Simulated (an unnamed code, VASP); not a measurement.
## Two plane-wave programs on BiRu

```xyz
8
Lattice="5.4443 0.0000 0.0000 0.0000 5.4443 0.0000 0.0000 0.0000 5.4443" Properties=species:S:1:pos:R:3 pbc="T T T"
Bi    0.7295    0.7295    0.7295
Bi    1.9926    4.7147    3.4517
Bi    3.4517    1.9926    4.7147
Bi    4.7147    3.4517    1.9926
Ru    4.5977    4.5977    4.5977
Ru    3.5687    0.8466    1.8756
Ru    1.8756    3.5687    0.8466
Ru    0.8466    1.8756    3.5687
```

Alike in both runs: task single point; functional PBE; k mesh 4 × 4 × 4; occupations gaussian, width 0.1 eV; no spin polarisation.

|  | VASP | unnamed code |
| --- | --- | --- |
| version | VASP 6.6.1 | unnamed code |
| potentials or method | VASP PAW PBE potentials, release 64 (Bi_d, Ru_pv) | scalar-relativistic, plane waves, PAW |
| plane-wave cutoff (eV) | 520 | 420 |
| valence electrons in the cell | 116 | 124 |

|  | VASP | unnamed code | unnamed code less VASP |
| --- | --- | --- | --- |
| gap on the k mesh at the Fermi level (eV) | none | none | - |
| pressure (GPa) | -0.2 | -0.3 | -0.06 |
| rms of the force components (eV/Å) | 0.575 | 0.573 | -0.0018 |

Atom by atom the forces differ by 0.002 eV/Å (rms over components). A gap of «none» marks a metal or a gap that the smearing closes. VASP's potentials hold 116 valence electrons a cell and the unnamed code's 124, so a difference there can come from the potentials and not from the codes.

Spin-orbit coupling is off throughout.

Cost of the runs:

- unnamed code: 9.1 s of wall time on 1 thread of an Intel Xeon 6975P-C (Granite Rapids), started by `dft run input.yaml --threads 1 --pin off --max-ram 2560MiB --backend cpu --events-out ev --progress --plain --runs-dir out`.

Each run was timed once on a shared host, so it is rough. A time includes anything else that the run computed. The unnamed code was a development build.
